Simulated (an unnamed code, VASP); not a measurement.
**C: VASP beside the unnamed code**

INCAR

```
PREC = Accurate ; ENCUT = 600
EDIFF = 1E-6 ; ISMEAR = 0
SIGMA = 0.15 ; LREAL = F
LASPH = T ; NELM = 120
ALGO = Normal ; ISIF = 2
LWAVE = F ; LCHARG = F
GGA = PE ; IVDW = 12
NBANDS = 16 ; GGA_COMPAT = F
```

Contents of KPOINTS:

```
regular mesh
0
Gamma
  24 24 4
```

The input POSCAR:

```
C
1.0
    2.6025023951      0.0000000000      0.0000000000
   -1.3012511975      2.2538331876      0.0000000000
    0.0000000000      0.0000000000     21.4658837155
C
4
Direct
    0.0000000000      0.0000000000      0.5711557753
    0.0000000000      0.0000000000      0.4288442247
    0.3333333333      0.6666666667      0.4288237756
    0.6666666667      0.3333333333      0.5711762244
```

Input for the unnamed code:

```yaml
crystal:
  lattice:
    - [2.6025023951, 0.0, 0.0]
    - [-1.3012511975, 2.2538331876, 0.0]
    - [0.0, 0.0, 21.4658837155]
  atoms:
    - { symbol: C, position: [0.0, 0.0, 0.5711557753] }
    - { symbol: C, position: [0.0, 0.0, 0.4288442247] }
    - { symbol: C, position: [0.3333333333, 0.6666666667, 0.4288237756] }
    - { symbol: C, position: [0.6666666667, 0.3333333333, 0.5711762244] }
basis:
  ecutwfc: 420
kpoints:
  mp_grid: { grid: [24, 24, 4] }
hamiltonian:
  xc: pbe
  dispersion: d3bj
scf:
  occupations: { method: gaussian, width: 0.15 }
output:
  forces: true
  stress: true
  eigenvalues: true
```

Alike in both runs: task single point; functional PBE; dispersion D3(BJ); k mesh 24 × 24 × 4; occupations gaussian, width 0.15 eV; no spin polarisation.

```csv
,VASP,unnamed code
version,VASP 6.6.1,unnamed code
potentials or method,"VASP PAW PBE potentials, release 64 (C)","scalar-relativistic, plane waves, PAW"
plane-wave cutoff (eV),600,420
valence electrons in the cell,16,16
```

```tsv
	VASP	unnamed code	unnamed code less VASP
gap on the k mesh at the Fermi level (eV)	none	none	-
rms of the force components (eV/Å)	0.068	0.068	-0.0004
```

Atom by atom the forces differ by 0.000 eV/Å (rms over components). A gap of «none» marks a metal or a gap that the smearing closes.

Run times:

|  | VASP | unnamed code |
| --- | --- | --- |
| wall time | not given | 8.6 s |
| run on | 1 core | 1 thread |
| processor | Intel Xeon Platinum 8259CL (Skylake/Cascade Lake) | Intel Xeon 6975P-C (Granite Rapids) |
| launch command | `mpirun -np 1 vasp_std > vasp.out` | `dft run input.yaml --threads 1 --pin off --max-ram 2560MiB --backend cpu --events-out ev --progress --plain --runs-dir out` |

Each time is that of a single run on a host shared with other jobs, which can slow it. A time includes anything else that the run computed. The unnamed code was a development build.
